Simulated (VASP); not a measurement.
Ta2Al5, 7 atoms in the cell. Symmetry: P6/mmm, No. 191, hexagonal system. Conventional cell: a = 4.323 Å, b = 4.323 Å, c = 7.721 Å, α = 90.00°, β = 90.00°, γ = 120.00°. Ta (site symmetry -6m2) has 3 Ta at 2.50 Å and 2 Al at 2.87 Å within 3.3 Å. Within 2.7 Å of Al (site symmetry 3m) lie 7 Al at 1.98 to 2.69 Å. Al (site symmetry 6/mmm) has 12 Al at 2.69 Å within 3.5 Å. The cell was generated, and may not be a known phase.

```yaml
Program: VASP 6.6.1
Task: relaxation of cell and atoms
Functional: PBE
Potentials_or_basis: VASP PAW PBE potentials, release 64 (Ta_pv, Al)
Cutoff: 500 eV
k_mesh: 4 × 4 × 2
Occupations: gaussian, width 0.2 eV
Spin: no spin polarisation
Dipole_correction: no
Further_INCAR_settings: ALGO = Normal; EDIFF = 1e-07; IBRION = 2; EDIFFG = -0.08; NSW = 36; ISIF = 3
```

Potentials or basis: VASP PAW PBE potentials, release 64 (Ta_pv, Al).

Run with:

```sh
$ cat potpaw_PBE.64/Ta_pv/POTCAR potpaw_PBE.64/Al/POTCAR > POTCAR
$ mpirun -np 1 vasp_std > vasp.out
```

Hardware: 1 thread of Intel Xeon 8481C, on a shared host.

**Question.** Estimate the wall time of this run.

**Answer.** It took 6 min on 1 thread of Intel Xeon 8481C (shared host), peak memory 0.24 GiB. Counts: scf iterations 130, k points 8, ion steps 9.
